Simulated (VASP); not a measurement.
**InAs: single point with PBE+D3(BJ)**

The system is InAs, a slab with vacuum.

```
CELL_PARAMETERS angstrom
4.34200 0.00000 0.00000
-2.17100 3.76028 0.00000
0.00000 0.00000 28.00000
ATOMIC_POSITIONS crystal
In 0.33333 0.66667 0.51538
As 0.66667 0.33333 0.48462
```

- Program: VASP 6.6.1
- Task: single point
- Functional: PBE
- Dispersion: D3(BJ)
- Potentials or basis: VASP PAW PBE potentials, release 64 (In_d, As)
- Cutoff: 400 eV
- k mesh: 9 × 9 × 1
- Occupations: gaussian, width 0.01 eV
- Spin: no spin polarisation
- Dipole correction: yes
- Further INCAR settings: ALGO = Normal; EDIFF = 1e-06; NBANDS = 16; NELMDL = -8

```yaml
Largest_force: 0.577 eV/Å
Band_gap_on_the_k_mesh: 0.94 eV
Dispersion_energy_per_atom: -0.132 eV
```

Forces in eV/Å, atoms in the order of the input:
```
In   0.000  0.000 -0.577
As   0.000  0.000  0.577
```

Levels at points of the mesh, in eV from the valence-band top:
| k point | band 7 | band 8 | band 9 | band 10 | band 11 | band 12 |
| --- | --- | --- | --- | --- | --- | --- |
| (0.00, 0.00, 0.00) | -2.83 | 0.00 | 0.00 | 0.94 | 2.57 | 4.15 |

Run time: 63 s on 1 thread of Intel(R) Xeon(R) 6975P-C (Granite Rapids) (shared host), peak memory 0.4 GiB.

Caveat: spin-orbit coupling is left out, which moves the levels of the heavy elements.
